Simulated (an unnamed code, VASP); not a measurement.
**Two plane-wave programs on CO2**

The input INCAR:

```
PREC = Accurate
ENCUT = 1000
EDIFF = 1E-8
ISMEAR = -1
SIGMA = 0.05
LREAL = False
LASPH = True
NELM = 120
ALGO = Normal
ISIF = 2
LWAVE = False
LCHARG = False
GGA = PE
LEFG = True
NBANDS = 44
GGA_COMPAT = False
```

Contents of KPOINTS:

```
regular mesh
0
Gamma
  4 4 4
```

The input POSCAR:

```
CO2
1.0
    5.4970732800      0.0000000000      0.0000000000
    0.0000000000      5.4970732800      0.0000000000
    0.0000000000      0.0000000000      5.4970732800
C O
4 8
Direct
    0.0000000000      0.0000000000      0.0000000000
    0.5000000000      0.0000000000      0.5000000000
    0.5000000000      0.5000000000      0.0000000000
    0.0000000000      0.5000000000      0.5000000000
    0.1225369800      0.1225369800      0.1225369800
    0.3774630200      0.8774630200      0.6225369800
    0.6225369800      0.3774630200      0.8774630200
    0.8774630200      0.6225369800      0.3774630200
    0.8774630200      0.8774630200      0.8774630200
    0.6225369800      0.1225369800      0.3774630200
    0.3774630200      0.6225369800      0.1225369800
    0.1225369800      0.3774630200      0.6225369800
```

Input for the unnamed code:

```yaml
crystal:
  lattice:
    - [5.49707328, 0.0, 0.0]
    - [0.0, 5.49707328, 0.0]
    - [0.0, 0.0, 5.49707328]
  atoms:
    - { symbol: C, position: [0.0, 0.0, 0.0] }
    - { symbol: C, position: [0.5, 0.0, 0.5] }
    - { symbol: C, position: [0.5, 0.5, 0.0] }
    - { symbol: C, position: [0.0, 0.5, 0.5] }
    - { symbol: O, position: [0.12253698, 0.12253698, 0.12253698] }
    - { symbol: O, position: [0.37746302, 0.87746302, 0.62253698] }
    - { symbol: O, position: [0.62253698, 0.37746302, 0.87746302] }
    - { symbol: O, position: [0.87746302, 0.62253698, 0.37746302] }
    - { symbol: O, position: [0.87746302, 0.87746302, 0.87746302] }
    - { symbol: O, position: [0.62253698, 0.12253698, 0.37746302] }
    - { symbol: O, position: [0.37746302, 0.62253698, 0.12253698] }
    - { symbol: O, position: [0.12253698, 0.37746302, 0.62253698] }
kpoints:
  mp_grid: { grid: [4, 4, 4] }
scf:
  occupations: { method: fermi_dirac, width: 0.05 }
  algorithm: density_mixing
hamiltonian:
  xc: pbe
  pseudopotentials: { kind: paw }
output:
  forces: true
  stress: true
  populations: true
  efg: { quadrupole_moments_barn: { O: -0.02558 }, contact_densities: true }
  write_density: true
  write_potential: true
  elf: true
  volumetric_format: npy
basis:
  ecutwfc: "800 eV"
```

Alike in both runs: task electric field gradients; functional PBE; k mesh 4 × 4 × 4; occupations fermi-dirac, width 0.05 eV; no spin polarisation.

```csv
,VASP,unnamed code
version,VASP 6.6.1,unnamed code
potentials or method,"VASP PAW PBE potentials, release 64 (C_h, O_h)","plane-wave PAW, scalar-relativistic"
plane-wave cutoff (eV),1000,800
valence electrons in the cell,64,64
```

|  | VASP | unnamed code | unnamed code less VASP |
| --- | --- | --- | --- |
| gap on the k mesh at the Fermi level (eV) | 6.87 | 6.88 | 0.000 |
| rms of the force components (eV/Å) | 0.059 | 0.043 | -0.0159 |
| size of Vzz on the site where it differs most (V/Å²) | 51.2 | 29.9 | -21.37 |

Atom by atom the forces differ by 0.016 eV/Å (rms over components). With one functional, cell and mesh, what is left measures potentials, basis and numerics.

Time and hardware:

|  | unnamed code | VASP |
| --- | --- | --- |
| wall time | 20 s | not given |
| run on | 1 thread | 1 core |
| processor | Intel Xeon Platinum 8259CL (Skylake/Cascade Lake) | AMD EPYC 7R13 (Zen 3) |
| launch command | `dft run input.yaml --threads 1 --pin off --max-ram 2560MiB --backend cpu --events-out ev --progress --plain --runs-dir out` | `mpirun -np 1 vasp_std > vasp.out` |

Each run was timed once on a host shared with other jobs, which can slow it. A run may also have computed things that aren't shown. The unnamed code was a development build.
